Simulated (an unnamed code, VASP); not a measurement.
## In2Se3 in VASP and in the unnamed code

```
In Se
1.0
     3.97541    0.00000    0.00000
     1.98610    3.44403    0.00000
     0.01644    0.02833    9.86408
In Se
2 3
Direct
  0.33315 0.33417 0.81037
  0.66685 0.66583 0.18963
  0.00000 0.00000 0.00000
  0.33344 0.33118 0.32365
  0.66656 0.66882 0.67635
```

Alike in both runs: task single point; functional r2SCAN; k mesh 6 × 6 × 2; occupations gaussian, width 0.1 eV; no spin polarisation.

|  | VASP | unnamed code |
| --- | --- | --- |
| version | VASP 6.6.1 | unnamed code |
| potentials or method | VASP PAW PBE potentials, release 64 (In_d, Se) | scalar-relativistic, plane waves, PAW |
| plane-wave cutoff (eV) | 550 | 500 |
| valence electrons in the cell | 44 | 74 |

|  | VASP | unnamed code | unnamed code less VASP |
| --- | --- | --- | --- |
| gap on the k mesh at the Fermi level (eV) | 0.49 | 0.51 | +0.013 |
| least direct gap on the mesh (eV) | 0.88 | 0.89 | +0.011 |
| pressure (GPa) | 0.0 | 0.0 | -0.08 |
| rms of the force components (eV/Å) | 0.006 | 0.008 | +0.0023 |

VASP's potentials were made for PBE, not for r2SCAN. Atom by atom the forces differ by 0.003 eV/Å (rms over components). The functional is the same, so the differences come from potentials, cutoffs and numerics. VASP's potentials hold 44 valence electrons a cell and the unnamed code's 74, so a difference there can come from the potentials and not from the codes.

How long it took:

|  | VASP | unnamed code |
| --- | --- | --- |
| wall time | not given | 70 s |
| run on | 1 core | 1 thread |
| processor | virtual AMD Turin | Arm Neoverse N1 |
| launch command | `mpirun -np 1 vasp_std > vasp.out` | `dft run input.yaml --threads 1 --pin off --max-ram 3072MiB --backend cpu --events-out ev --progress --plain --runs-dir out` |

Each time is that of a single run on a shared host, so it is rough. A time includes anything else that the run computed. The unnamed code was a development build. These times show the scale of the cost.
